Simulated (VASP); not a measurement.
# B3Pt (P-6m2) in VASP: single point with PBE

Aim: the single point of B3Pt with PBE.

All numbers are computed with VASP 6.6.1; they aren't measurements. Logs are shortened: lines on timing, memory, paths and dates and some standing lists are left out, and cuts for length are marked.

## 1. The cell of the first run

The structure is hexagonal, space group P-6m2 (No. 187). Conventional cell: a = 4.669 Å, b = 4.669 Å, c = 2.647 Å, α = 90.00°, β = 90.00°, γ = 120.00°. B (site symmetry mm2) has 2 B at 1.68 Å and 2 Pt at 2.18 Å within 2.2 Å. Pt (site symmetry -6m2) has 6 B at 2.18 Å and 2 Pt at 2.65 Å within 2.9 Å.

The cell was generated, and may not be a known phase.

## 2. Single point, PBE

The input, INCAR:

```
  ALGO = Normal
  EDIFF = 1E-6
  ENCUT = 500
  GGA = PE
  GGA_COMPAT = F
  ISIF = 2
  ISMEAR = 0
  LASPH = T
  LCHARG = T
  LELF = T
  LREAL = F
  LVHAR = T
  LWAVE = F
  NBANDS = 18
  NELM = 120
  PREC = Accurate
  SIGMA = 0.1
```

The input, KPOINTS:

```
k-points
0
Gamma
  6 6 6
```

The input, POSCAR:

```
B3Pt
1.0
    4.6689425290      0.0000000000      0.0000000000
   -2.3344712645      4.0434228389      0.0000000000
    0.0000000000      0.0000000000      2.6471770613
B Pt
3 1
Direct
    0.2137095458      0.4274190915      0.2916619036
    0.2137095458      0.7862904542      0.2916619036
    0.5725809085      0.7862904542      0.2916619036
    0.0000000000      0.0000000000      0.7916809557
```

Potentials or basis: VASP PAW PBE potentials, release 64 (B, Pt).

Launch:

```
$ cat potpaw_PBE.64/B/POTCAR potpaw_PBE.64/Pt/POTCAR > POTCAR
$ mpirun -np 1 vasp_std > vasp.out
```

OUTCAR:

```text
EDIFF = 1E-6
   ENCUT = 500
   GGA = PE
   ISIF = 2
   ISMEAR = 0
   LASPH = T
   LREAL = F
   NELM = 120
   PREC = Accurate

 ion  position               nearest neighbor table
   1  0.214  0.427  0.292-   2 1.68   3 1.68   4 2.18   4 2.18
   2  0.214  0.786  0.292-   1 1.68   3 1.68   4 2.18   4 2.18
   3  0.573  0.786  0.292-   1 1.68   2 1.68   4 2.18   4 2.18
   4  0.000  0.000  0.792-   1 2.18   3 2.18   2 2.18   1 2.18   3 2.18   2 2.18

  LATTYP: Found a hexagonal cell.
 ALAT       =     4.6689425290
 C/A-ratio  =     0.5669757220

  Lattice vectors:

 A1 = (   4.6689425290,   0.0000000000,   0.0000000000)
 A2 = (  -2.3344712645,   4.0434228389,   0.0000000000)
 A3 = (   0.0000000000,   0.0000000000,   2.6471770613)

Analysis of symmetry for initial positions (statically):
=====================================================================
 Subroutine PRICEL returns:
 Original cell was already a primitive cell.

 Routine SETGRP: Setting up the symmetry group for a
 hexagonal supercell.

 Subroutine GETGRP returns: Found  6 space group operations
 (whereof  6 operations were pure point group operations)
 out of a pool of 24 trial point group operations.

The static configuration has the point symmetry C_3v.

Analysis of symmetry for dynamics (positions and initial velocities):
=====================================================================
 Subroutine PRICEL returns:
 Original cell was already a primitive cell.

 Routine SETGRP: Setting up the symmetry group for a
 hexagonal supercell.

 Subroutine GETGRP returns: Found  6 space group operations
 (whereof  6 operations were pure point group operations)
 out of a pool of 24 trial point group operations.

The dynamic configuration has the point symmetry C_3v.

 Subroutine INISYM returns: Found  6 space group operations
 (whereof  6 operations are pure point group operations),
 and found     1 'primitive' translations

----------------------------------------------------------------------------------------

                                     Primitive cell

  volume of cell :      49.9748

  direct lattice vectors                    reciprocal lattice vectors
     4.668942529  0.000000000  0.000000000     0.214181261  0.123657609  0.000000000
    -2.334471264  4.043422839  0.000000000     0.000000000  0.247315218  0.000000000
     0.000000000  0.000000000  2.647177061     0.000000000  0.000000000  0.377760904

  length of vectors
     4.668942529  4.668942529  2.647177061     0.247315218  0.247315218  0.377760904

  position of ions in fractional coordinates (direct lattice)
     0.213709546  0.427419091  0.291661904
     0.213709546  0.786290454  0.291661904
     0.572580909  0.786290454  0.291661904
     0.000000000  0.000000000  0.791680956

  ion indices of the primitive-cell ions
   primitive index   ion index
                 1           1
                 2           2
                 3           3
                 4           4

----------------------------------------------------------------------------------------

 KPOINTS: k-points

Automatic generation of k-mesh.
 Grid dimensions read from file:
 generate k-points for:    6    6    6

 Generating k-lattice:

  Cartesian coordinates                     Fractional coordinates (reciprocal lattice)
     0.035696877  0.020609601  0.000000000     0.166666667  0.000000000  0.000000000
     0.000000000  0.041219203  0.000000000     0.000000000  0.166666667  0.000000000
     0.000000000  0.000000000  0.062960151     0.000000000  0.000000000  0.166666667

  Length of vectors
     0.041219203  0.041219203  0.062960151

  Shift w.r.t. Gamma in fractional coordinates (k-lattice)
     0.000000000  0.000000000  0.000000000

 Subroutine IBZKPT returns following result:
 ===========================================

 Found     34 irreducible k-points:

 Following reciprocal coordinates:
            Coordinates               Weight
  0.000000  0.000000  0.000000      1.000000
  0.166667 -0.000000  0.000000      6.000000
  0.333333  0.000000  0.000000      6.000000
  0.500000  0.000000  0.000000      3.000000
  0.166667  0.166667  0.000000      6.000000
  0.333333  0.166667  0.000000     12.000000
[... 16 lines left out ...]
  0.500000  0.000000  0.333333      6.000000
  0.166667  0.166667  0.333333     12.000000
 [... further k-points ...]
   k-points           NKPTS =     34   k-points in BZ     NKDIM =     34   number of bands    NBANDS=     18
   number of dos      NEDOS =    301   number of ions     NIONS =      4
   total plane-waves  NPLWV =  25920
   dimension x,y,z NGX =    36 NGY =   36 NGZ =   20
   dimension x,y,z NGXF=    72 NGYF=   72 NGZF=   40
   ions per type =               3   1
   NGX,Y,Z   is equivalent  to a cutoff of  12.82, 12.82, 12.56 a.u.
   NGXF,Y,Z  is equivalent  to a cutoff of  25.64, 25.64, 25.12 a.u.
 SYSTEM =  unknown system
   PREC   = accura    normal or accurate (medium, high low for compatibility)
   ISTART =      0    job   : 0-new  1-cont  2-samecut
   ICHARG =      2    charge: 1-file 2-atom 10-const
   ISPIN  =      1    spin polarized calculation?
   LNONCOLLINEAR =      F non collinear calculations
   LSORBIT =      F    spin-orbit coupling
   LASPH  =      T    aspherical Exc in radial PAW
   ENCUT  =  500.0 eV  36.75 Ry    6.06 a.u.   8.51  8.51  4.83*2*pi/ulx,y,z
   NELM   =    120;   NELMIN=  2; NELMDL= -5     # of ELM steps
   EDIFF  = 0.1E-05   stopping-criterion for ELM
   LREAL  =      F    real-space projection
   EDIFFG = 0.1E-04   stopping-criterion for IOM
   NSW    =      0    number of steps for IOM
   IBRION =     -1    ionic relax: 0-MD 1-quasi-New 2-CG
   NFREE  =      0    steps in history (QN), initial steepest desc. (CG)
   ISIF   =      2    stress and relaxation
   ISYM   =      2    0-nonsym 1-usesym 2-fastsym
   POTIM  = 0.5000    time-step for ionic-motion
   TEBEG  =    0.0;   TEEND  =   0.0 temperature during run
   PSTRESS=    0.0 pullay stress
   NELECT =      19.0000    total number of electrons
   NUPDOWN=      -1.0000    fix difference up-down
   EMIN   =  10.00;   EMAX   =-10.00  energy-range for DOS
   EFERMI =   0.00;   METHOD = LEGACY
   ISMEAR =     0;   SIGMA  =   0.10  broadening in eV -4-tet -1-fermi 0-gaus
   EFERMI_NEDOS =   21; number of points for ismear=-14 and -15
   IALGO  =     38    algorithm
   IMIX   =      4    mixing-type and parameters
     AMIX     =   0.40;   BMIX     =  1.00
     AMIX_MAG =   1.60;   BMIX_MAG =  1.00
  volume/ion in A,a.u.               =      12.49        84.31
  Fermi-wavevector in a.u.,A,eV,Ry     =   1.185976  2.241169 19.137117  1.406538
  Thomas-Fermi vector in A             =   2.322158
   LORBIT       =      0    0 simple, 1 ext, 2 COOP (PROOUT), +10 PAW based schemes
   GGA     = PE    functional components
   LHFCALC =     F    Hartree Fock is set to
   AEXX    =    0.0000 exact exchange contribution
   IVDW    =     0    specifies the selected vdW correction
   LEPSILON=     F    determine dielectric tensor
   LRPA    =     F    only Hartree local field effects (RPA)
 non-spin polarized calculation
 Gauss-broadening in eV      SIGMA  =   0.10
  energy-cutoff  :      500.00
  volume of cell :       49.97
 maximum number of plane-waves:      1318
 NGX is ok and might be reduce to    36

 number of electron      18.9999999 magnetization

 Free energy of the ion-electron system (eV)
  ---------------------------------------------------
  ext. energy  EPLUGINS =         0.00000000
  ---------------------------------------------------
  free energy    TOTEN  =       -23.72864972 eV

  energy without entropy =      -23.71535906  energy(sigma->0) =      -23.72200439

 E-fermi :   4.9890     XC(G=0): -10.5367

 val. band max:        4.9757671140   @ k =   0.1667  -0.0000   0.0000
 cond. band min:       5.1162244574   @ k =   0.3333   0.1667   0.5000
 fundamental gap:      0.1404573435
 Fermi energy:         4.9889809448

 k-point     1 :       0.0000    0.0000    0.0000
  band No.  band energies     occupation
      1      -7.5121      2.00000
      2      -3.9115      2.00000
      3      -1.7803      2.00000
      4      -1.7803      2.00000
      5       0.4357      2.00000
      6       1.6136      2.00000
[... 10 lines left out ...]
     17      17.0080      0.00000
     18      17.0118      0.00000

 k-point     2 :       0.1667   -0.0000    0.0000
  band No.  band energies     occupation
      1      -7.3661      2.00000
      2      -4.1828      2.00000
      3      -1.6716      2.00000
      4      -1.6497      2.00000
      5       0.3977      2.00000
      6       1.5666      2.00000
[... 10 lines left out ...]
     17      16.0066      0.00000
     18      16.9165      0.00000

 k-point     3 :       0.3333    0.0000    0.0000
  band No.  band energies     occupation
      1      -6.9979      2.00000
      2      -4.7516      2.00000
      3      -1.4106      2.00000
      4      -1.3916      2.00000
      5       0.1166      2.00000
      6       1.4775      2.00000
[... 10 lines left out ...]
     17      15.6795      0.00000
     18      16.8703      0.00000

 k-point     4 :       0.5000    0.0000    0.0000
  band No.  band energies     occupation
      1      -6.7361      2.00000
      2      -5.0977      2.00000
      3      -1.2447      2.00000
      4      -1.2279      2.00000
      5      -0.1526      2.00000
      6       1.1728      2.00000
[... 375 lines left out ...]
      4      -1.2453      2.00000
      5      -0.2164      2.00000
      6       0.2517      2.00000
[... 10 lines left out ...]
     17      14.6822      0.00000
     18      17.2579      0.00000

 k-point    23 :       0.5000    0.0000    0.3333
  band No.  band energies     occupation
      1      -5.2575      2.00000
      2      -2.4337      2.00000
      3      -2.4020      2.00000
      4      -1.3661      2.00000
      5      -0.1702      2.00000
      6       0.4073      2.00000
[... 10 lines left out ...]
     17      14.7309      0.00000
     18      17.9929      0.00000

 k-point    24 :       0.1667    0.1667    0.3333
  band No.  band energies     occupation
      1      -5.3830      2.00000
      2      -2.4207      2.00000
      3      -2.2595      2.00000
      4      -1.1954      2.00000
      5      -0.2443      2.00000
      6       0.1771      2.00000
[... 10 lines left out ...]
     17      14.7689      0.00000
     18      16.7972      0.00000

 [... further k-points ...]

------------------------ aborting loop because EDIFF is reached ----------------------------------------

  FORCE on cell =-STRESS in cart. coord.  units (eV):
  Direction    XX          YY          ZZ          XY          YZ          ZX
  --------------------------------------------------------------------------------------
  -------------------------------------------------------------------------------------
  Total        0.0664652      0.0664652     -0.1143925      0.0000000      0.0000000      0.0000000
  in kB        2.1308565      2.1308565     -3.6673935      0.0000000      0.0000000      0.0000000
  external PRESSURE =       0.1981065 kB  Pullay stress =       0.0000000 kB

 VOLUME and BASIS-vectors are now :
 -----------------------------------------------------------------------------
  energy-cutoff  :      500.00
  volume of cell :       49.97
      direct lattice vectors                 reciprocal lattice vectors
     4.668942529  0.000000000  0.000000000     0.214181261  0.123657609  0.000000000
    -2.334471264  4.043422839  0.000000000     0.000000000  0.247315218  0.000000000
     0.000000000  0.000000000  2.647177061     0.000000000  0.000000000  0.377760904

 POSITION                                       TOTAL-FORCE (eV/Angst)
 -----------------------------------------------------------------------------------
      0.00000      1.72824      0.77208        -0.000000     -0.016957      0.000083
     -0.83777      3.17930      0.77208        -0.014686      0.008479      0.000083
      0.83777      3.17930      0.77208         0.014686      0.008479      0.000083
      0.00000      0.00000      2.09572        -0.000000      0.000000     -0.000250
 -----------------------------------------------------------------------------------
    total drift:                               -0.000000      0.000000      0.000153

  FREE ENERGIE OF THE ION-ELECTRON SYSTEM (eV)
  ---------------------------------------------------
  free  energy   TOTEN  =       -23.7286497234 eV

  energy  without entropy=      -23.7153590611  energy(sigma->0) =      -23.72200439
```

Run time: 22 s. Hardware: 1 thread of Intel Xeon (Emerald Rapids), shared host; peak memory 0.18 GiB.

Results:

```yaml
Free_energy: -23.7286 eV
Pressure: 0.0 GPa
Largest_force: 0.017 eV/Å
Band_gap_on_the_k_mesh: zero (an odd number of electrons rules out a gap without spin polarisation)
```

Forces on the atoms (eV/Å):
```
B    0.000 -0.017  0.000
B   -0.015  0.008  0.000
B    0.015  0.008  0.000
Pt   0.000  0.000  0.000
```

Levels at points of the mesh, in eV from the Fermi level:
```tsv
k point	band 6	band 7	band 8	band 9	band 10	band 11	band 12	band 13	band 14	band 15
(0.00, 0.00, 0.00)	-3.38	-3.38	-2.23	-2.23	-0.48	-0.48	2.57	6.37	9.15	9.15
(0.50, 0.00, 0.00)	-3.82	-3.55	-3.50	-3.39	0.95	1.65	3.77	7.28	7.71	8.39
(0.00, 0.00, 0.50)	-4.64	-3.79	-1.29	-1.29	-0.52	2.40	2.40	5.66	6.52	6.52
(0.50, 0.00, 0.50)	-4.43	-4.39	-2.16	-0.27	-0.17	0.97	1.44	5.09	5.48	7.40
```

Caveat: the k points lie up to 0.40 Å⁻¹ apart, too coarse for converged energies and pressures of a metal; spin-orbit coupling is left out, which moves the levels of the heavy elements; an odd number of electrons without spin polarisation forces a metal; a magnetic or distorted state may lie lower.

The gap in the log of VASP goes by the Fermi energy; the results here count the filled bands.